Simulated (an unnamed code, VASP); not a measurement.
**Two plane-wave programs on Hf**

File INCAR:

```
SYSTEM = Hf
PREC = Accurate
ENCUT = 520
EDIFF = 1E-6
ISMEAR = -1
SIGMA = 0.1
LREAL = .False.
LASPH = .True.
NELM = 100
ALGO = Normal
ISIF = 2
LWAVE = .False.
LCHARG = .False.
NBANDS = 17
```

The input KPOINTS:

```
regular mesh
0
Gamma
  6 6 3
  0 0 0
```

POSCAR

```
Hf
1.0
    3.1183974891      0.0000000000      0.0000000000
   -1.5591987445      2.7006114446      0.0000000000
    0.0000000000      0.0000000000      4.9475473504
Hf
2
Direct
    0.3333333333      0.6666666667      0.2500000000
    0.6666666667      0.3333333333      0.7500000000
```

Input for the unnamed code:

```yaml
crystal:
  lattice:
    - [3.1183974891, 0.0, 0.0]
    - [-1.5591987445, 2.7006114446, 0.0]
    - [0.0, 0.0, 4.9475473504]
  atoms:
    - { symbol: Hf, position: [0.3333333333, 0.6666666667, 0.25] }
    - { symbol: Hf, position: [0.6666666667, 0.3333333333, 0.75] }
hamiltonian:
  xc: lda
  pseudopotentials:
    kind: paw
    paw:
      Hf: "pseudopotentials/Hf.paw"
basis:
  ecutwfc: 420
  fft_grid_basis: typed
kpoints:
  mp_grid: { grid: [6, 6, 3], shift: [0, 0, 0] }
magnetization:
  spin_polarized: false
scf:
  occupations: { method: fermi_dirac, width: 0.1 }
  lower_state_search: "off"
output:
  stress: true
```

Alike in both runs: task single point; functional LDA; k mesh 6 × 6 × 3; occupations fermi-dirac, width 0.1 eV; no spin polarisation.

|  | VASP | unnamed code |
| --- | --- | --- |
| version | VASP 6.6.1 | unnamed code |
| potentials or method | VASP PAW LDA potentials, release 64 (Hf_pv), cutoff 520 eV | plane waves (420 eV) with PAW, scalar-relativistic |
| valence electrons in the cell | 20 | 52 |

VASP gave:

| Property | Result |
| --- | --- |
| pressure (GPa) | 0.7 |
| traceless stress, the component that is largest in VASP (GPa) | -0.13 |

Q: Which values does the unnamed code return?

A: Pressure (GPa): 0.6; traceless stress, the component that is largest in VASP (GPa): -0.06.

LDA's correlation is that of Perdew and Zunger in VASP and of Perdew and Wang (1992) in the unnamed code. VASP's potentials hold 20 valence electrons a cell and the unnamed code's 52, so a difference there can come from the potentials and not from the codes.

The k mesh is coarse, so the values compare programs but aren't converged. Spin-orbit coupling is off throughout.

How long it took:

- unnamed code: 0.56 s of wall time on 2 threads of an Arm Neoverse V2, started by `dft run input.yaml --threads 2 --pin off --max-ram 5120MiB --backend cpu --events-out ev --progress --plain --runs-dir out`.

Each run was timed once on a host shared with other jobs, which can slow it. A run may also have computed things that aren't shown. The unnamed code was a development build. These times show the scale of the cost.
